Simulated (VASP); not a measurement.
# RbOs3 (Pm-3m) in VASP: notebook

Runs on RbOs3. Level: PBE. Tasks: single point, relaxation of cell and atoms.

Everything below comes from runs of VASP 6.6.1. Logs are shortened: lines on timing, memory, paths and dates and some standing lists are left out, and cuts for length are marked.

### 1 The cell of the first run

The structure is cubic, space group Pm-3m (No. 221). Conventional cell: a = 4.138 Å, b = 4.138 Å, c = 4.138 Å, α = 90.00°, β = 90.00°, γ = 90.00°. Rb (site symmetry m-3m) has 12 Os at 2.93 Å within 3.9 Å. Within 3.9 Å of Os (site symmetry 4/mmm) lie 4 Rb at 2.93 Å and 8 Os at 2.93 Å.

### 2 Single point, PBE

Contents of INCAR:

```
ALGO     = Normal         # electronic algorithm
EDIFF    = 1E-6           # SCF threshold, eV
ENCUT    = 520            # plane-wave cutoff, eV
GGA      = PE             # functional
ISIF     = 2              # what is computed and relaxed
ISMEAR   = 0              # smearing method
LASPH    = T              # aspherical terms in the spheres
LCHARG   = F              # write CHGCAR
LREAL    = F              # projectors in reciprocal space
LWAVE    = F              # write WAVECAR
NBANDS   = 24             # bands
NELM     = 100            # most SCF steps
PREC     = Accurate       # precision mode
SIGMA    = 0.1            # smearing width, eV
```

Contents of KPOINTS:

```
k-points
0
Gamma
  4 4 4
```

Contents of POSCAR:

```
RbOs3
1.0
    4.1377169895      0.0000000000      0.0000000000
    0.0000000000      4.1377169895      0.0000000000
    0.0000000000      0.0000000000      4.1377169895
Rb Os
1 3
Direct
    0.0000000000      0.0000000000      0.0000000000
    0.0000000000      0.5000000000      0.5000000000
    0.5000000000      0.0000000000      0.5000000000
    0.5000000000      0.5000000000      0.0000000000
```

Potentials or basis: VASP PAW PBE potentials, release 64 (Rb_sv, Os).

Started as:

```bash
$ cat potpaw_PBE.64/Rb_sv/POTCAR potpaw_PBE.64/Os/POTCAR > POTCAR
$ mpirun -np 1 vasp_std > vasp.out
```

OUTCAR:

```text
EDIFF = 1E-6
   ENCUT = 520
   GGA = PE
   ISIF = 2
   ISMEAR = 0
   LASPH = T
   LREAL = F
   NELM = 100
   PREC = Accurate

 ion  position               nearest neighbor table
   1  0.000  0.000  0.000-   2 2.93   3 2.93   4 2.93   2 2.93   3 2.93   2 2.93   4 2.93   2 2.93
                             3 2.93   4 2.93   3 2.93   4 2.93
   2  0.000  0.500  0.500-   1 2.93   3 2.93   4 2.93   1 2.93   4 2.93   1 2.93   3 2.93   1 2.93
                             3 2.93   4 2.93   4 2.93   3 2.93
   3  0.500  0.000  0.500-   1 2.93   2 2.93   4 2.93   1 2.93   4 2.93   2 2.93   4 2.93   4 2.93
                             1 2.93   2 2.93   1 2.93   2 2.93
   4  0.500  0.500  0.000-   1 2.93   2 2.93   3 2.93   2 2.93   3 2.93   1 2.93   3 2.93   3 2.93
                             1 2.93   2 2.93   2 2.93   1 2.93

  LATTYP: Found a simple cubic cell.
 ALAT       =     4.1377169895

  Lattice vectors:

 A1 = (   4.1377169895,   0.0000000000,   0.0000000000)
 A2 = (   0.0000000000,   4.1377169895,   0.0000000000)
 A3 = (   0.0000000000,   0.0000000000,   4.1377169895)

Analysis of symmetry for initial positions (statically):
=====================================================================
 Subroutine PRICEL returns:
 Original cell was already a primitive cell.

 Routine SETGRP: Setting up the symmetry group for a
 simple cubic supercell.

 Subroutine GETGRP returns: Found 48 space group operations
 (whereof 48 operations were pure point group operations)
 out of a pool of 48 trial point group operations.

The static configuration has the point symmetry O_h .

Analysis of symmetry for dynamics (positions and initial velocities):
=====================================================================
 Subroutine PRICEL returns:
 Original cell was already a primitive cell.

 Routine SETGRP: Setting up the symmetry group for a
 simple cubic supercell.

 Subroutine GETGRP returns: Found 48 space group operations
 (whereof 48 operations were pure point group operations)
 out of a pool of 48 trial point group operations.

The dynamic configuration has the point symmetry O_h .

 Subroutine INISYM returns: Found 48 space group operations
 (whereof 48 operations are pure point group operations),
 and found     1 'primitive' translations

----------------------------------------------------------------------------------------

                                     Primitive cell
[... 79 lines left out ...]
   NELM   =    100;   NELMIN=  2; NELMDL= -5     # of ELM steps
   EDIFF  = 0.1E-05   stopping-criterion for ELM
   LREAL  =      F    real-space projection
   EDIFFG = 0.1E-04   stopping-criterion for IOM
   NSW    =      0    number of steps for IOM
   IBRION =     -1    ionic relax: 0-MD 1-quasi-New 2-CG
   NFREE  =      0    steps in history (QN), initial steepest desc. (CG)
   ISIF   =      2    stress and relaxation
   ISYM   =      2    0-nonsym 1-usesym 2-fastsym
   POTIM  = 0.5000    time-step for ionic-motion
   TEBEG  =    0.0;   TEEND  =   0.0 temperature during run
   PSTRESS=    0.0 pullay stress
   NELECT =      33.0000    total number of electrons
   NUPDOWN=      -1.0000    fix difference up-down
   EMIN   =  10.00;   EMAX   =-10.00  energy-range for DOS
   EFERMI =   0.00;   METHOD = LEGACY
   ISMEAR =     0;   SIGMA  =   0.10  broadening in eV -4-tet -1-fermi 0-gaus
   EFERMI_NEDOS =   21; number of points for ismear=-14 and -15
   IALGO  =     38    algorithm
   IMIX   =      4    mixing-type and parameters
     AMIX     =   0.40;   BMIX     =  1.00
     AMIX_MAG =   1.60;   BMIX_MAG =  1.00
  volume/ion in A,a.u.               =      17.71       119.51
  Fermi-wavevector in a.u.,A,eV,Ry     =   1.269069  2.398193 21.912687  1.610537
  Thomas-Fermi vector in A             =   2.402130
   LORBIT       =      0    0 simple, 1 ext, 2 COOP (PROOUT), +10 PAW based schemes
   GGA     = PE    functional components
   LHFCALC =     F    Hartree Fock is set to
   AEXX    =    0.0000 exact exchange contribution
   IVDW    =     0    specifies the selected vdW correction
   LEPSILON=     F    determine dielectric tensor
   LRPA    =     F    only Hartree local field effects (RPA)
 non-spin polarized calculation
 Gauss-broadening in eV      SIGMA  =   0.10
  energy-cutoff  :      520.00
  volume of cell :       70.84
 maximum number of plane-waves:      1935
 NGX is ok and might be reduce to    32

 number of electron      33.0000002 magnetization

 Free energy of the ion-electron system (eV)
  ---------------------------------------------------
  ext. energy  EPLUGINS =         0.00000000
  ---------------------------------------------------
  free energy    TOTEN  =       -24.69251840 eV

  energy without entropy =      -24.64884240  energy(sigma->0) =      -24.67068040

 E-fermi :   5.5298     XC(G=0): -12.3692

 val. band max:        5.5149567465   @ k =   0.5000   0.5000   0.5000
 cond. band min:       5.5650734607   @ k =   0.5000   0.2500   0.2500
 fundamental gap:      0.0501167142
 Fermi energy:         5.5297535908

 k-point     1 :       0.0000    0.0000    0.0000
  band No.  band energies     occupation
      1     -20.0683      2.00000
      2      -4.4956      2.00000
      3      -4.4956      2.00000
      4      -4.4956      2.00000
      5      -1.6211      2.00000
      6       1.2191      2.00000
[... 259 lines left out ...]
     23       9.7812      0.00000
     24      10.5798      0.00000

------------------------ aborting loop because EDIFF is reached ----------------------------------------

  FORCE on cell =-STRESS in cart. coord.  units (eV):
  Direction    XX          YY          ZZ          XY          YZ          ZX
  --------------------------------------------------------------------------------------
  -------------------------------------------------------------------------------------
  Total        0.1996014      0.1996014      0.1996014     -0.0000000     -0.0000000     -0.0000000
  in kB        4.5143136      4.5143136      4.5143136     -0.0000000     -0.0000000     -0.0000000
  external PRESSURE =       4.5143136 kB  Pullay stress =       0.0000000 kB

 VOLUME and BASIS-vectors are now :
 -----------------------------------------------------------------------------
  energy-cutoff  :      520.00
  volume of cell :       70.84
      direct lattice vectors                 reciprocal lattice vectors
     4.137716990  0.000000000  0.000000000     0.241679168  0.000000000  0.000000000
     0.000000000  4.137716990  0.000000000     0.000000000  0.241679168  0.000000000
     0.000000000  0.000000000  4.137716990     0.000000000  0.000000000  0.241679168

 POSITION                                       TOTAL-FORCE (eV/Angst)
 -----------------------------------------------------------------------------------
      0.00000      0.00000      0.00000         0.000000      0.000000      0.000000
      0.00000      2.06886      2.06886         0.000000      0.000000      0.000000
      2.06886      0.00000      2.06886         0.000000      0.000000      0.000000
      2.06886      2.06886      0.00000         0.000000      0.000000      0.000000
 -----------------------------------------------------------------------------------
    total drift:                                0.000000     -0.000000     -0.000000

  FREE ENERGIE OF THE ION-ELECTRON SYSTEM (eV)
  ---------------------------------------------------
  free  energy   TOTEN  =       -24.6925184015 eV

  energy  without entropy=      -24.6488423956  energy(sigma->0) =      -24.67068040
```

OSZICAR:

```text
N       E                     dE             d eps       ncg     rms          rms(c)
DAV:   1     0.220361434182E+03    0.22036E+03   -0.15001E+04   480   0.129E+03
DAV:   2    -0.750951143853E+01   -0.22787E+03   -0.21105E+03   504   0.391E+02
DAV:   3    -0.257990596848E+02   -0.18290E+02   -0.16411E+02   640   0.814E+01
DAV:   4    -0.265242898624E+02   -0.72523E+00   -0.71815E+00   664   0.190E+01
DAV:   5    -0.265393805803E+02   -0.15091E-01   -0.15086E-01   656   0.191E+00    0.288E+01
DAV:   6    -0.248636046892E+02    0.16758E+01   -0.43375E+00   696   0.122E+01    0.112E+01
DAV:   7    -0.247052756223E+02    0.15833E+00   -0.50847E-01   576   0.417E+00    0.452E+00
DAV:   8    -0.246943784249E+02    0.10897E-01   -0.53932E-02   664   0.129E+00    0.953E-01
DAV:   9    -0.246925674180E+02    0.18110E-02   -0.65657E-03   544   0.518E-01    0.286E-01
DAV:  10    -0.246925209476E+02    0.46470E-04   -0.15618E-03   592   0.214E-01    0.657E-02
DAV:  11    -0.246925231645E+02   -0.22169E-05   -0.27330E-05   600   0.351E-02    0.176E-02
DAV:  12    -0.246925179585E+02    0.52060E-05   -0.10012E-05   576   0.185E-02    0.940E-03
DAV:  13    -0.246925184015E+02   -0.44300E-06   -0.36246E-07   248   0.452E-03
   1 F= -.24692518E+02 E0= -.24670680E+02  d E =-.436760E-01
```

stdout:

```text
POSCAR found type information on POSCAR RbOs
 POSCAR found :  2 types and       4 ions
 scaLAPACK will be used
 LDA part: xc-table for (Slater+PW92), standard interpolation
 POSCAR, INCAR and KPOINTS ok, starting setup
 FFT: planning ... GRIDC
 FFT: planning ... GRID_SOFT
 FFT: planning ... GRID
 WAVECAR not read
 entering main loop
```

Wall time 10 s (1 thread of Intel Xeon Platinum 8488C (Sapphire Rapids), shared host); peak memory 0.18 GiB.

What came out:

```yaml
Free_energy: -24.6925 eV
Pressure: 0.5 GPa
Band_gap_on_the_k_mesh: zero (an odd number of electrons rules out a gap without spin polarisation)
```

Caveat: the k points lie up to 0.38 Å⁻¹ apart, too coarse for converged energies and pressures of a metal; spin-orbit coupling is left out, which moves the levels of the heavy elements.

### 3 Single point, PBE

This run uses another cell than the first one, of 19.79 Å³/atom.

Contents of INCAR:

```
ALGO = Normal
EDIFF = 1E-7
ENCUT = 520
GGA = PE
ISIF = 2
ISMEAR = 0
LASPH = True
LCHARG = False
LREAL = False
LWAVE = False
NBANDS = 24
NELM = 60
PREC = Accurate
SIGMA = 0.1
```

KPOINTS is that of step 2.

Contents of POSCAR:

```
RbOs3
1.0
    4.2934570149      0.0000000000      0.0000000000
    0.0000000000      4.2934570149      0.0000000000
    0.0000000000      0.0000000000      4.2934570149
Rb Os
1 3
Direct
    0.0000000000      0.0000000000      0.0000000000
    0.0000000000      0.5000000000      0.5000000000
    0.5000000000      0.0000000000      0.5000000000
    0.5000000000      0.5000000000      0.0000000000
```

Potentials or basis: VASP PAW PBE potentials, release 64 (Rb_sv, Os).

Started as:

```bash
$ cat potpaw_PBE.64/Rb_sv/POTCAR potpaw_PBE.64/Os/POTCAR > POTCAR
$ mpirun -np 1 vasp_std > vasp.out
```

Run time: 10 s. Hardware: 1 thread of Intel Xeon Platinum 8488C (Sapphire Rapids), shared host; peak memory 0.17 GiB.

The run converged. Its results:

* Free energy: -24.3506 eV
* Pressure: -12.4 GPa
* Band gap on the k mesh: zero (an odd number of electrons rules out a gap without spin polarisation)

Levels at points of the mesh, in eV from the Fermi level:
```
           k point  band 13  band 14  band 15  band 16  band 17  band 18  band 19  band 20
(0.00, 0.00, 0.00)    -0.53    -0.53     0.74     0.74     1.69     2.08     2.08     2.08
(0.50, 0.00, 0.00)    -1.42    -1.23    -0.66    -0.25    -0.17     0.20     0.20     0.91
(0.50, 0.50, 0.00)    -1.10    -1.04    -0.56    -0.53    -0.25    -0.25     0.20     0.30
(0.50, 0.50, 0.50)    -0.71    -0.71     0.04     0.04     0.15     1.70     1.70     1.70
```

Caveat: the k points lie up to 0.37 Å⁻¹ apart, too coarse for converged energies and pressures of a metal; spin-orbit coupling is left out, which moves the levels of the heavy elements.

(Part 1 of 2 ends here.)

The gap in the log of VASP goes by the Fermi energy; the results here count the filled bands.